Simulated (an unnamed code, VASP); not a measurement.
**One calculation of Co, two programs**

The input INCAR:

```
PREC = Accurate
ENCUT = 520
EDIFF = 1E-7
ISMEAR = -1
SIGMA = 0.05
LREAL = F
LASPH = T
NELM = 150
ALGO = Fast
ISIF = 2
LWAVE = F
LCHARG = T
ISPIN = 2
MAGMOM = 2 2 2 2
LORBIT = 11
LMAXMIX = 4
GGA = PE
LELF = T
LVHAR = T
NBANDS = 30
```

The input KPOINTS:

```
regular mesh
0
Gamma
  5 5 2
```

Contents of POSCAR:

```
Co
1.0
    2.4705617809      0.0000000000      0.0000000000
   -1.2352808905      2.1395692639      0.0000000000
    0.0000000000      0.0000000000      8.0882338000
Co
4
Direct
    0.6666666667      0.3333333333      0.7500000000
    0.0000000000      0.0000000000      0.5000000000
    0.3333333333      0.6666666667      0.2500000000
    0.0000000000      0.0000000000      0.0000000000
```

Contents of input.yaml:

```yaml
crystal:
  lattice:
    - [2.4705617809, 0.0, 0.0]
    - [-1.2352808905, 2.1395692639, 0.0]
    - [0.0, 0.0, 8.0882338]
  atoms:
    - { symbol: Co, position: [0.6666666667, 0.3333333333, 0.75], spin: 2.0 }
    - { symbol: Co, position: [0.0, 0.0, 0.5], spin: 2.0 }
    - { symbol: Co, position: [0.3333333333, 0.6666666667, 0.25], spin: 2.0 }
    - { symbol: Co, position: [0.0, 0.0, 0.0], spin: 2.0 }
hamiltonian:
  xc: pbe
  pseudopotentials: { kind: paw }
magnetization:
  spin_polarized: true
kpoints:
  mp_grid: { grid: [5, 5, 2] }
scf:
  occupations: { method: fermi_dirac, width: 0.05 }
output:
  forces: true
  stress: true
  eigenvalues: true
  write_density: true
  write_potential: true
  elf: true
  volumetric_format: npy
```

Alike in both runs: task single point; functional PBE; k mesh 5 × 5 × 2; occupations fermi-dirac, width 0.05 eV; collinear spin.

|  | VASP | unnamed code |
| --- | --- | --- |
| version | VASP 6.6.1 | unnamed code |
| potentials or method | VASP PAW PBE potentials, release 64 (Co) | unnamed-code PAW |
| plane-wave cutoff (eV) | 520 | 420 |
| valence electrons in the cell | 36 | 68 |

The unnamed code gave:

| Quantity | Value |
| --- | --- |
| gap on the k mesh at the Fermi level (eV) | none |
| pressure (GPa) | 6.4 |
| traceless stress, the component that is largest in VASP (GPa) | -4.71 |
| net moment per atom (μB) | 1.74 |
| size of the moment on the site where the two differ most (μB) | 1.80 |

Q: Which values does VASP return?

A: gap on the k mesh at the Fermi level (eV): none; pressure (GPa): 5.6; traceless stress, the component that is largest in VASP (GPa): -4.55; net moment per atom (μB): 1.74; size of the moment on the site where the two differ most (μB): 1.75.

Site moments also hang on the region over which each program counts them. A gap of «none» marks a metal or a gap that the smearing closes. VASP's potentials hold 36 valence electrons a cell and the unnamed code's 68, so a difference there can come from the potentials and not from the codes.

The k mesh is coarse, so the values compare programs but aren't converged.

Run times:

- unnamed code: 3.4 s of wall time on 2 threads of an Arm Neoverse V1, started by `dft run input.yaml --threads 2 --pin off --max-ram 5120MiB --backend cpu --events-out ev --progress --plain --runs-dir out`.

Each time is that of a single run on a host shared with other jobs, which can slow it. A time includes anything else that the run computed. The unnamed code was a development build. These times show the scale of the cost.
